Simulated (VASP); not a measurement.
# LiF (Fm-3m) in VASP: elastic constants with PBE

Aim: the elastic constants of LiF with PBE.

All numbers are computed with VASP 6.6.1; they aren't measurements. Logs are shortened: lines on timing, memory, paths and dates and some standing lists are left out, and cuts for length are marked.

**1. The cell of the first run**

The structure is cubic, space group Fm-3m (No. 225). Conventional cell: a = 4.068 Å, b = 4.068 Å, c = 4.068 Å, α = 90.00°, β = 90.00°, γ = 90.00°. Li (site symmetry m-3m) has 6 F at 2.03 Å within 2.7 Å. F (site symmetry m-3m) has 6 Li at 2.03 Å within 2.7 Å.

**2. Elastic constants, PBE**

INCAR reads:

```
PREC = Accurate
ENCUT = 600
EDIFF = 1E-8
ISMEAR = 0
SIGMA = 0.01
LREAL = False
LASPH = True
NELM = 60
ALGO = Normal
ISIF = 3
LWAVE = False
LCHARG = True
GGA = PE
IBRION = 6
NFREE = 2
POTIM = 0.015
NSW = 1
```

KPOINTS reads:

```
regular mesh
0
Gamma
  12 12 12
```

POSCAR reads:

```
LiF
1.0
    0.0000000000      2.0340657607      2.0340657607
    2.0340657607      0.0000000000      2.0340657607
    2.0340657607      2.0340657607      0.0000000000
Li F
1 1
Direct
    0.5000000000      0.5000000000      0.5000000000
    0.0000000000      0.0000000000      0.0000000000
```

Potentials or basis: VASP PAW PBE potentials, release 64 (Li_sv, F).

Command:

```
> cat potpaw_PBE.64/Li_sv/POTCAR potpaw_PBE.64/F/POTCAR > POTCAR
> mpirun -np 1 vasp_std > vasp.out
```

OUTCAR:

```text
PREC = Accurate
   ENCUT = 600
   EDIFF = 1E-8
   ISMEAR = 0
   LREAL = False
   LASPH = True
   NELM = 60
   ISIF = 3
   GGA = PE
   IBRION = 6
   NFREE = 2
   POTIM = 0.015
   NSW = 1

 ion  position               nearest neighbor table
   1  0.500  0.500  0.500-   2 2.03   2 2.03   2 2.03   2 2.03   2 2.03   2 2.03
   2  0.000  0.000  0.000-   1 2.03   1 2.03   1 2.03   1 2.03   1 2.03   1 2.03

  LATTYP: Found a face centered cubic cell.
 ALAT       =     4.0681315214

  Lattice vectors:

 A1 = (   0.0000000000,   2.0340657607,   2.0340657607)
 A2 = (   2.0340657607,   0.0000000000,   2.0340657607)
 A3 = (   2.0340657607,   2.0340657607,   0.0000000000)

Analysis of symmetry for initial positions (statically):
=====================================================================
 Subroutine PRICEL returns:
 Original cell was already a primitive cell.

 Routine SETGRP: Setting up the symmetry group for a
 face centered cubic supercell.

 Subroutine GETGRP returns: Found 48 space group operations
 (whereof 48 operations were pure point group operations)
 out of a pool of 48 trial point group operations.

The static configuration has the point symmetry O_h .

Analysis of symmetry for dynamics (positions and initial velocities):
=====================================================================
 Subroutine PRICEL returns:
 Original cell was already a primitive cell.

 Routine SETGRP: Setting up the symmetry group for a
 face centered cubic supercell.

 Subroutine GETGRP returns: Found 48 space group operations
 (whereof 48 operations were pure point group operations)
 out of a pool of 48 trial point group operations.

The dynamic configuration has the point symmetry O_h .

 Subroutine INISYM returns: Found 48 space group operations
 (whereof 48 operations are pure point group operations),
 and found     1 'primitive' translations

----------------------------------------------------------------------------------------

                                     Primitive cell

  volume of cell :      16.8316

  direct lattice vectors                    reciprocal lattice vectors
     0.000000000  2.034065761  2.034065761    -0.245813095  0.245813095  0.245813095
     2.034065761  0.000000000  2.034065761     0.245813095 -0.245813095  0.245813095
     2.034065761  2.034065761  0.000000000     0.245813095  0.245813095 -0.245813095

  length of vectors
     2.876603386  2.876603386  2.876603386     0.425760770  0.425760770  0.425760770

  position of ions in fractional coordinates (direct lattice)
     0.500000000  0.500000000  0.500000000
     0.000000000  0.000000000  0.000000000

  ion indices of the primitive-cell ions
   primitive index   ion index
                 1           1
                 2           2

----------------------------------------------------------------------------------------

 KPOINTS: regular mesh

Automatic generation of k-mesh.
 Grid dimensions read from file:
 generate k-points for:   12   12   12

 Generating k-lattice:

  Cartesian coordinates                     Fractional coordinates (reciprocal lattice)
    -0.020484425  0.020484425  0.020484425     0.083333333  0.000000000  0.000000000
[... 110 lines left out ...]
  energy without entropy =       -9.64319547  energy(sigma->0) =       -9.64319547

------------------------ aborting loop because EDIFF is reached ----------------------------------------

  FORCE on cell =-STRESS in cart. coord.  units (eV):
  Direction    XX          YY          ZZ          XY          YZ          ZX
  --------------------------------------------------------------------------------------
  -------------------------------------------------------------------------------------
  Total       -0.0788415     -0.0788415     -0.0788415     -0.0000000     -0.0000000      0.0000000
  in kB       -7.5048239     -7.5048239     -7.5048239     -0.0000000     -0.0000000      0.0000000
  external PRESSURE =      -7.5048239 kB  Pullay stress =       0.0000000 kB
[... 89 lines left out ...]
  FREE ENERGIE OF THE ION-ELECTRON SYSTEM (eV)
  ---------------------------------------------------
  free  energy   TOTEN  =        -9.6430349793 eV

  energy  without entropy=       -9.6430349793  energy(sigma->0) =       -9.64303498

[... ionic steps 4 to 14 ...]

--------------------------------------- Ionic step       15  -------------------------------------------

 number of electron       9.9999993 magnetization

------------------------ aborting loop because EDIFF is reached ----------------------------------------
[... 67 lines left out ...]
--------------------------------------- Ionic step       17  -------------------------------------------

 number of electron       9.9999996 magnetization

 Free energy of the ion-electron system (eV)
  ---------------------------------------------------
  ext. energy  EPLUGINS =         0.00000000
  ---------------------------------------------------
  free energy    TOTEN  =        -9.64304276 eV

  energy without entropy =       -9.64304276  energy(sigma->0) =       -9.64304276

 E-fermi :  -1.0830     XC(G=0):  -9.8392

 val. band max:       -1.1983336348   @ k =   0.0000   0.0000   0.0000
 cond. band min:       7.6302049416   @ k =   0.0000   0.0000   0.0000
 fundamental gap:      8.8285385765
 Fermi energy:        -1.0829890670

 k-point     1 :       0.0000    0.0000    0.0000
  band No.  band energies     occupation
      1     -42.1826      2.00000
      2     -21.0925      2.00000
      3      -1.1987      2.00000
      4      -1.1983      2.00000
      5      -1.1983      2.00000
      6       7.6302      0.00000
      7      22.3597      0.00000
      8      22.3597      0.00000
      9      22.3802      0.00000
[... 265 lines left out ...]
 k-point    24 :      -0.4167    0.1667    0.0000
  band No.  band energies     occupation
      1     -42.1272      2.00000
      2     -20.6155      2.00000
      3      -3.4865      2.00000
      4      -2.0819      2.00000
      5      -1.5336      2.00000
      6      10.4719      0.00000
      7      14.5228      0.00000
      8      17.5267      0.00000
      9      17.7135      0.00000

 [... further k-points ...]

------------------------ aborting loop because EDIFF is reached ----------------------------------------

  FORCE on cell =-STRESS in cart. coord.  units (eV):
  Direction    XX          YY          ZZ          XY          YZ          ZX
  --------------------------------------------------------------------------------------
  -------------------------------------------------------------------------------------
  Total       -0.0756279     -0.0790616     -0.0790616      0.0000000     -0.0000000      0.0000000
  in kB       -7.1989270     -7.5257761     -7.5257761      0.0000000     -0.0000000      0.0000000
  external PRESSURE =      -7.4168264 kB  Pullay stress =       0.0000000 kB
[... 17 lines left out ...]
  FREE ENERGIE OF THE ION-ELECTRON SYSTEM (eV)
  ---------------------------------------------------
  free  energy   TOTEN  =        -9.6430427584 eV

  energy  without entropy=       -9.6430427584  energy(sigma->0) =       -9.64304276

 INTERNAL STRAIN TENSORS FROM STRAINED CELLS
 ============================================

 INTERNAL STRAIN TENSOR FOR ION    1 for displacements in x,y,z  (eV/Angst):
          X           Y           Z          XY          YZ          ZX
  --------------------------------------------------------------------------------
  x     0.00000     0.00000    -0.00000    -0.00000     0.00000    -0.00000
  y    -0.00000     0.00000     0.00000    -0.00000    -0.00000    -0.00000
  z     0.00000    -0.00000    -0.00000     0.00000    -0.00000    -0.00000

 INTERNAL STRAIN TENSORS FROM DISPLACED ATOMS
 ============================================

 INTERNAL STRAIN TENSOR FOR ION    1 for displacements in x,y,z  (eV/Angst):
          X           Y           Z          XY          YZ          ZX
  --------------------------------------------------------------------------------
  x     0.00000     0.00000     0.00000     0.00000     0.00000     0.00000
  y     0.00000     0.00000     0.00000     0.00000     0.00000     0.00000
  z     0.00000     0.00000     0.00000     0.00000     0.00000     0.00000

 INTERNAL STRAIN TENSOR FOR ION    2 for displacements in x,y,z  (eV/Angst):
          X           Y           Z          XY          YZ          ZX
  --------------------------------------------------------------------------------
  x     0.00000     0.00000     0.00000     0.00000     0.00000     0.00000
  y     0.00000     0.00000     0.00000     0.00000     0.00000     0.00000
  z     0.00000     0.00000     0.00000     0.00000     0.00000     0.00000

 Eigenvectors and eigenvalues of the dynamical matrix
 ----------------------------------------------------

   1 f  =    8.156722 THz    51.250194 2PiTHz  272.078952 cm-1    33.733476 meV
             X         Y         Z           dx          dy          dz
      2.034066  2.034066  2.034066    -0.097597   -0.819615   -0.226564
      0.000000  0.000000  0.000000     0.058959    0.495141    0.136870
[... 21 lines left out ...]
   6 f/i=    0.019861 THz     0.124791 2PiTHz    0.662495 cm-1     0.082139 meV
             X         Y         Z           dx          dy          dz
      2.034066  2.034066  2.034066     0.500070    0.130833    0.013693
      0.000000  0.000000  0.000000     0.827774    0.216570    0.022666

--------------------------------------------------------------------------------------------------------

 ELASTIC MODULI CONTR FROM IONIC RELAXATION (kBar)
 Direction    XX          YY          ZZ          XY          YZ          ZX
 --------------------------------------------------------------------------------
 XX           0.0000      0.0000      0.0000      0.0000      0.0000      0.0000
 YY           0.0000      0.0000      0.0000      0.0000      0.0000      0.0000
 ZZ           0.0000      0.0000      0.0000      0.0000      0.0000      0.0000
 XY           0.0000      0.0000      0.0000      0.0000      0.0000      0.0000
 YZ           0.0000      0.0000      0.0000      0.0000      0.0000      0.0000
 ZX           0.0000      0.0000      0.0000      0.0000      0.0000      0.0000
 --------------------------------------------------------------------------------

 TOTAL ELASTIC MODULI (kBar)
 Direction    XX          YY          ZZ          XY          YZ          ZX
 --------------------------------------------------------------------------------
 XX        1067.8528    439.3253    439.3253      0.0000      0.0000      0.0000
 YY         439.3253   1067.8528    439.3253     -0.0000      0.0000      0.0000
 ZZ         439.3253    439.3253   1067.8528      0.0000      0.0000     -0.0000
 XY           0.0000     -0.0000      0.0000    594.6800      0.0000      0.0000
 YZ           0.0000      0.0000      0.0000      0.0000    594.6800      0.0000
 ZX           0.0000      0.0000     -0.0000      0.0000      0.0000    594.6800
 --------------------------------------------------------------------------------
```

It took 11 min on 1 thread of AMD EPYC 7R43 (Zen 3), shared host; peak memory 0.24 GiB.

What came out:

| Quantity | Value |
| --- | --- |
| Elastic constants C11, C12, C44 | 106, 43, 59 GPa |
| Voigt bulk modulus | 64 GPa |
| Highest phonon frequency at Γ, LO-TO splitting left out | 272 cm⁻¹ |

Phonon frequencies in cm⁻¹ (negative: imaginary):
```tsv
q point	frequencies
(0.000, 0.000, 0.000)	-1 -1 -1 272 272 272
```

Elastic tensor in Voigt notation (GPa, in the Cartesian axes of the cell as first typed):
```
106  43  43   0   0   0
 43 106  43   0   0   0
 43  43 106   0   0   0
  0   0   0  59   0   0
  0   0   0   0  59   0
  0   0   0   0   0  59
```

Clamped-ion elastic tensor (GPa):
```
106  43  43   0   0   0
 43 106  43   0   0   0
 43  43 106   0   0   0
  0   0   0  59   0   0
  0   0   0   0  59   0
  0   0   0   0   0  59
```

On the elastic constants: the cell is under a tension of 0.75 GPa (a pressure of −0.75 GPa), the mean of the first three numbers on OUTCAR's first "in kB" line. By the convention of its IBRION = 6 tables, VASP leaves the pressure out of the nine constants of the upper-left block (C11, C12, …, C33). The slopes of stress against strain, which give the moduli and decide stability, include it. So 0.75 GPa was taken from those nine, and the others, such as C44, are unchanged. That makes C11 106 GPa in place of 107, and the Voigt bulk modulus 64 GPa in place of 65. The table in the OUTCAR excerpt is as VASP printed it.

Caveat: the cutoff is under 1.25 times the usual one of these potentials, so pressure, stress and relaxed cells hold a basis-set (Pulay) error.
